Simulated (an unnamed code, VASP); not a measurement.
# Two plane-wave programs on HCl

File INCAR:

```
PREC = Accurate
ENCUT = 520
EDIFF = 1E-6
ISMEAR = 0
SIGMA = 0.15
LREAL = False
LASPH = True
NELM = 100
ALGO = Normal
ISIF = 2
LWAVE = False
LCHARG = False
NBANDS = 11
```

The input KPOINTS:

```
Automatic mesh
0
Gamma
  16 16 16
```

File POSCAR:

```
HCl
1.0
    0.0000000000      2.7375000000      2.6690625000
    2.7375000000      0.0000000000      2.6690625000
    2.7375000000      2.7375000000      0.0000000000
H Cl
1 1
Direct
    0.0000000000      0.0000000000      0.0000000000
    0.5000000000      0.5000000000      0.5000000000
```

Input for the unnamed code:

```yaml
crystal:
  lattice:
    - [0.0, 2.7375, 2.6690625]
    - [2.7375, 0.0, 2.6690625]
    - [2.7375, 2.7375, 0.0]
  atoms:
    - { symbol: H, position: [0.0, 0.0, 0.0] }
    - { symbol: Cl, position: [0.5, 0.5, 0.5] }
basis:
  ecutwfc: 420
kpoints:
  mp_grid: { grid: [16, 16, 16] }
hamiltonian:
  xc: lda
scf:
  occupations: { method: gaussian, width: 0.15 }
output:
  forces: true
  stress: true
  eigenvalues: true
```

Change from the starting cell: strain +0.000 along x and y, -0.025 along z, atoms carried along.

Alike in both runs: task single point; functional LDA; k mesh 16 × 16 × 16; occupations gaussian, width 0.15 eV; no spin polarisation.

```csv
,VASP,unnamed code
version,VASP 6.6.1,unnamed code
potentials or method,"VASP PAW LDA potentials, release 64 (H, Cl)","scalar-relativistic, plane waves, PAW"
plane-wave cutoff (eV),520,420
valence electrons in the cell,8,8
```

The unnamed code gave:

- gap on the k mesh at the Fermi level (eV): none
- pressure (GPa): -11.5
- traceless stress, the component that is largest in VASP (GPa): -1.34

Task: What did VASP give for the same quantities?

Result: gap on the k mesh at the Fermi level (eV): none; pressure (GPa): -11.6; traceless stress, the component that is largest in VASP (GPa): -1.34.

LDA's correlation is that of Perdew and Zunger in VASP and of Perdew and Wang (1992) in the unnamed code. A gap of «none» marks a metal or a gap that the smearing closes.
